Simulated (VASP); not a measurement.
Here is a VASP 6.6.1 calculation.

File INCAR:

```
ALGO = Normal
EDIFF = 1E-6
ENCUT = 520
GGA = PE
ISIF = 2
ISMEAR = 0
LASPH = True
LCHARG = True
LELF = True
LREAL = False
LVHAR = True
LWAVE = False
NBANDS = 32
NELM = 100
PREC = Accurate
SIGMA = 0.15
```

KPOINTS

```
k-points
0
Gamma
  10 10 10
```

POSCAR

```
Sn3Se
1.0
    4.7527271798      0.0000000000     -0.1782272692
    0.0000000000      4.7527271798      0.0000000000
   -0.1782272692      0.0000000000      4.7527271798
Sn Se
3 1
Direct
    0.0000000000      0.5000000000      0.5000000000
    0.5000000000      0.0000000000      0.5000000000
    0.5000000000      0.5000000000      0.0000000000
    0.0000000000      0.0000000000      0.0000000000
```

Potentials or basis: VASP PAW PBE potentials, release 64 (Sn_d, Se).

The run is started by

```bash
$ cat potpaw_PBE.64/Sn_d/POTCAR potpaw_PBE.64/Se/POTCAR > POTCAR
$ mpirun -np 1 vasp_std > vasp.out
```

Question: Estimate the band gap on the k mesh.

Answer: Zero (bands 24 and 25 overlap by 2.15 eV).

Question: Estimate the pressure.

Answer: 0.1 GPa.

Stress tensor (GPa, compression positive):
```
 0.22  0.00  0.52
 0.00 -0.14  0.00
 0.52  0.00  0.22
```

Caveat: the cell differs from its parent crystal (strain -0.0750 x Voigt [0, 0, 0, 0, 1, 0]); spin-orbit coupling is left out, which moves the levels of the heavy elements.

Cost: the PBE single point behind this (4 atoms in its input) took 7.8 min of wall time on one MPI rank of Intel Xeon 6975P-C (Granite Rapids). The host was shared, so the time is rough.
